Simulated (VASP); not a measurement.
# H (I4/mmm) in VASP: a series of runs, part 2 of 2

VASP 6.6.1.

### Step 3. Relaxation of cell and atoms, PBE+D4

This run uses another cell than the first one, of 12.41 Å³/atom.

INCAR reads:

```
PREC     = Accurate       # precision mode
ENCUT    = 500            # plane-wave cutoff, eV
EDIFF    = 1E-7           # SCF threshold, eV
ISMEAR   = 1              # smearing method
SIGMA    = 0.02           # smearing width, eV
LREAL    = False          # projectors in reciprocal space
LASPH    = True           # aspherical terms in the spheres
NELM     = 120            # most SCF steps
ALGO     = Normal         # electronic algorithm
ISIF     = 3              # what is computed and relaxed
LWAVE    = False          # write WAVECAR
LCHARG   = False          # write CHGCAR
GGA      = PE             # functional
IVDW     = 13             # dispersion correction
IBRION   = 2              # ionic algorithm
NSW      = 70             # ionic steps
EDIFFG   = -0.02          # ionic threshold
GGA_COMPAT= False        
NELMIN   = 4
```

KPOINTS reads:

```
Automatic mesh
0
Gamma
  8 8 8
```

POSCAR reads:

```
H
1.0
   -1.7030551077      1.7030551077      2.1395708916
    1.7030551077     -1.7030551077      2.1395708916
    1.7030551077      1.7030551077     -2.1395708916
H
2
Direct
    0.9122555667      0.9122555667      0.0000000000
    0.0877444333      0.0877444333      0.0000000000
```

Potentials or basis: VASP PAW PBE potentials, release 64 (H).

The run is started by

```console
cat potpaw_PBE.64/H/POTCAR > POTCAR
mpirun -np 1 vasp_std > vasp.out
```

OUTCAR:

```text
PREC = Accurate
   ENCUT = 500
   EDIFF = 1E-7
   ISMEAR = 1
   LREAL = False
   LASPH = True
   NELM = 120
   ISIF = 3
   GGA = PE
   IVDW = 13
   IBRION = 2
   NSW = 70
   EDIFFG = -0.02
   NELMIN = 4

 ion  position               nearest neighbor table
   1  0.912  0.912  0.000-   2 0.75
   2  0.088  0.088  0.000-   1 0.75

  LATTYP: Found a body centered tetragonal cell.
 ALAT       =     3.4061102154
 C/A-ratio  =     1.2563133641

  Lattice vectors:

 A1 = (  -1.7030551077,   1.7030551077,   2.1395708916)
 A2 = (   1.7030551077,  -1.7030551077,   2.1395708916)
 A3 = (   1.7030551077,   1.7030551077,  -2.1395708916)

Analysis of symmetry for initial positions (statically):
=====================================================================
 Subroutine PRICEL returns:
 Original cell was already a primitive cell.

 Routine SETGRP: Setting up the symmetry group for a
 body centered tetragonal supercell.

 Subroutine GETGRP returns: Found 16 space group operations
 (whereof 16 operations were pure point group operations)
 out of a pool of 16 trial point group operations.

The static configuration has the point symmetry D_4h.

Analysis of symmetry for dynamics (positions and initial velocities):
=====================================================================
 Subroutine PRICEL returns:
 Original cell was already a primitive cell.

 Routine SETGRP: Setting up the symmetry group for a
 body centered tetragonal supercell.

 Subroutine GETGRP returns: Found 16 space group operations
 (whereof 16 operations were pure point group operations)
 out of a pool of 16 trial point group operations.

The dynamic configuration has the point symmetry D_4h.

 Subroutine INISYM returns: Found 16 space group operations
 (whereof 16 operations are pure point group operations),
 and found     1 'primitive' translations

----------------------------------------------------------------------------------------

                                     Primitive cell

  volume of cell :      24.8224

  direct lattice vectors                    reciprocal lattice vectors
    -1.703055108  1.703055108  2.139570892     0.000000000  0.293590030  0.233691719
     1.703055108 -1.703055108  2.139570892     0.293590030  0.000000000  0.233691719
     1.703055108  1.703055108 -2.139570892     0.293590030  0.293590030  0.000000000

  length of vectors
     3.221576788  3.221576788  3.221576788     0.375242489  0.375242489  0.415199002

  position of ions in fractional coordinates (direct lattice)
     0.912255567  0.912255567  0.000000000
     0.087744433  0.087744433  0.000000000

  ion indices of the primitive-cell ions
   primitive index   ion index
                 1           1
                 2           2

----------------------------------------------------------------------------------------

 KPOINTS: Automatic mesh

Automatic generation of k-mesh.
 Grid dimensions read from file:
 generate k-points for:    8    8    8

 Generating k-lattice:

  Cartesian coordinates                     Fractional coordinates (reciprocal lattice)
     0.000000000  0.036698754  0.029211465     0.125000000  0.000000000 -0.000000000
     0.036698754  0.000000000  0.029211465     0.000000000  0.125000000 -0.000000000
     0.036698754  0.036698754  0.000000000     0.000000000  0.000000000  0.125000000

  Length of vectors
     0.046905311  0.046905311  0.051899875

  Shift w.r.t. Gamma in fractional coordinates (k-lattice)
     0.000000000  0.000000000  0.000000000

 Subroutine IBZKPT returns following result:
 ===========================================

 Found     59 irreducible k-points:

 Following reciprocal coordinates:
            Coordinates               Weight
  0.000000  0.000000  0.000000      1.000000
  0.125000  0.000000  0.000000      8.000000
  0.250000  0.000000  0.000000      8.000000
  0.375000  0.000000  0.000000      8.000000
  0.500000  0.000000  0.000000      4.000000
  0.125000  0.125000  0.000000      8.000000
[... 16 lines left out ...]
  0.250000  0.125000  0.125000     16.000000
  0.375000  0.125000  0.125000      8.000000
 [... further k-points ...]
   k-points           NKPTS =     59   k-points in BZ     NKDIM =     59   number of bands    NBANDS=      5
   number of dos      NEDOS =    301   number of ions     NIONS =      2
   total plane-waves  NPLWV =  13824
   dimension x,y,z NGX =    24 NGY =   24 NGZ =   24
   dimension x,y,z NGXF=    48 NGYF=   48 NGZF=   48
   ions per type =               2
   NGX,Y,Z   is equivalent  to a cutoff of  12.38, 12.38, 12.38 a.u.
   NGXF,Y,Z  is equivalent  to a cutoff of  24.77, 24.77, 24.77 a.u.
 SYSTEM =  unknown system
   PREC   = accura    normal or accurate (medium, high low for compatibility)
   ISTART =      0    job   : 0-new  1-cont  2-samecut
   ICHARG =      2    charge: 1-file 2-atom 10-const
   ISPIN  =      1    spin polarized calculation?
   LNONCOLLINEAR =      F non collinear calculations
   LSORBIT =      F    spin-orbit coupling
   LASPH  =      T    aspherical Exc in radial PAW
   ENCUT  =  500.0 eV  36.75 Ry    6.06 a.u.   5.87  5.87  5.87*2*pi/ulx,y,z
   NELM   =    120;   NELMIN=  4; NELMDL= -5     # of ELM steps
   EDIFF  = 0.1E-06   stopping-criterion for ELM
   LREAL  =      F    real-space projection
   EDIFFG = -.2E-01   stopping-criterion for IOM
   NSW    =     70    number of steps for IOM
   IBRION =      2    ionic relax: 0-MD 1-quasi-New 2-CG
   NFREE  =      1    steps in history (QN), initial steepest desc. (CG)
   ISIF   =      3    stress and relaxation
   ISYM   =      2    0-nonsym 1-usesym 2-fastsym
   POTIM  = 0.5000    time-step for ionic-motion
   TEBEG  =    0.0;   TEEND  =   0.0 temperature during run
   PSTRESS=    0.0 pullay stress
   NELECT =       2.0000    total number of electrons
   NUPDOWN=      -1.0000    fix difference up-down
   EMIN   =  10.00;   EMAX   =-10.00  energy-range for DOS
   EFERMI =   0.00;   METHOD = LEGACY
   ISMEAR =     1;   SIGMA  =   0.02  broadening in eV -4-tet -1-fermi 0-gaus
   EFERMI_NEDOS =   21; number of points for ismear=-14 and -15
   IALGO  =     38    algorithm
   IMIX   =      4    mixing-type and parameters
     AMIX     =   0.40;   BMIX     =  1.00
     AMIX_MAG =   1.60;   BMIX_MAG =  1.00
  volume/ion in A,a.u.               =      12.41        83.75
  Fermi-wavevector in a.u.,A,eV,Ry     =   0.707083  1.336192  6.802447  0.499966
  Thomas-Fermi vector in A             =   1.793036
   LORBIT       =      0    0 simple, 1 ext, 2 COOP (PROOUT), +10 PAW based schemes
   GGA     = PE    functional components
   LHFCALC =     F    Hartree Fock is set to
   AEXX    =    0.0000 exact exchange contribution
   IVDW    =    13    specifies the selected vdW correction
   LEPSILON=     F    determine dielectric tensor
   LRPA    =     F    only Hartree local field effects (RPA)
 conjugate gradient relaxation of ions
 non-spin polarized calculation
 Methfessel and Paxton  Order N= 1 SIGMA  =   0.02
  energy-cutoff  :      500.00
  volume of cell :       24.82
 maximum number of plane-waves:       644
   NGX = 11   NGY = 11   NGZ = 11

--------------------------------------- Ionic step        1  -------------------------------------------

 number of electron       2.0000001 magnetization

 Free energy of the ion-electron system (eV)
  ---------------------------------------------------
  ext. energy  EPLUGINS =         0.00000000
  ---------------------------------------------------
  free energy    TOTEN  =        -6.78394631 eV

  energy without entropy =       -6.78394857  energy(sigma->0) =       -6.78394706

------------------------ aborting loop because EDIFF is reached ----------------------------------------

  DFT-D4 for vdW energy calculation

  Edisp (eV):   -0.03268
[... 191 lines left out ...]
--------------------------------------- Ionic step        6  -------------------------------------------

 number of electron       2.0000000 magnetization

 Free energy of the ion-electron system (eV)
  ---------------------------------------------------
  ext. energy  EPLUGINS =         0.00000000
  ---------------------------------------------------
  free energy    TOTEN  =        -6.78357745 eV

  energy without entropy =       -6.78357971  energy(sigma->0) =       -6.78357820

 E-fermi :  -8.1787     XC(G=0):  -5.3059

 val. band max:       -8.1955257189   @ k =   0.5000   0.5000   0.5000
 cond. band min:       0.7443097584   @ k =   0.5000   0.0000   0.0000
 fundamental gap:      8.9398354773
 Fermi energy:        -8.1786880765

 k-point     1 :       0.0000    0.0000    0.0000
  band No.  band energies     occupation
      1     -10.4755      2.00000
      2       5.3240      0.00000
      3       8.7087      0.00000
      4      15.1112      0.00000
      5      15.1112      0.00000
[... 177 lines left out ...]
 k-point    24 :       0.3750    0.1250    0.1250
  band No.  band energies     occupation
      1      -8.7971      2.00000
      2       1.5048      0.00000
      3       6.1340      0.00000
      4       7.6540      0.00000
      5      14.6461      0.00000

 [... further k-points ...]

------------------------ aborting loop because EDIFF is reached ----------------------------------------

  DFT-D4 for vdW energy calculation

  Edisp (eV):   -0.03397
[... 25 lines left out ...]
  FREE ENERGIE OF THE ION-ELECTRON SYSTEM (eV)
  ---------------------------------------------------
  free  energy   TOTEN  =        -6.8175450991 eV

  energy  without entropy=       -6.8175473640  energy(sigma->0) =       -6.81754585

 reached required accuracy - stopping structural energy minimisation
```

Wall time 17 s (1 thread of AMD EPYC 7R13 (Zen 3), shared host); peak memory 0.1 GiB.

Results:

```yaml
Free_energy: -6.8175 eV
Relaxed_volume: 12.00 Å³/atom
Relaxed_cell: a = 3.186 Å, b = 3.186 Å, c = 3.186 Å, α = 116.14°, β = 116.14°, γ = 96.82°
Space_group_after_relaxing_to_0.1_Å: I4/mmm (No. 139)
Energy_gained_by_relaxing: 0.5 meV/atom
Ionic_steps: 6
Pressure_after_relaxing: -0.1 GPa
Largest_force_after_relaxing: 0.019 eV/Å
Band_gap_on_the_k_mesh: 8.94 eV (least direct gap 9.70 eV)
Dispersion_energy_per_atom: -0.017 eV
```

Forces on the atoms (eV/Å):
```
H    0.000  0.000 -0.019
H    0.000  0.000  0.019
```

The path:
| step | energy change (eV) | largest force (eV/Å) | pressure (GPa) | volume (Å³) |
| --- | --- | --- | --- | --- |
| 1 | 0.0000 | 0.0267 | -0.26 | 24.82 |
| 2 | 0.0000 | 0.0974 | -0.06 | 24.75 |
| 3 | 0.0000 | 0.0278 | -0.17 | 24.79 |
| 4 | -0.0001 | 0.0268 | -0.17 | 24.71 |
| 5 | -0.0004 | 0.0240 | -0.15 | 24.48 |
| 6 | -0.0009 | 0.0195 | -0.11 | 24.01 |

Final structure:
```yaml
crystal:
  lattice:
    - [-1.68479, 1.68479, 2.11450]
    - [1.68479, -1.68479, 2.11450]
    - [1.68479, 1.68479, -2.11450]
  atoms:
    - { symbol: H, position: [0.91139, 0.91139, 0.00000] }
    - { symbol: H, position: [0.08861, 0.08861, 0.00000] }
```

A k mesh can miss the band edges.
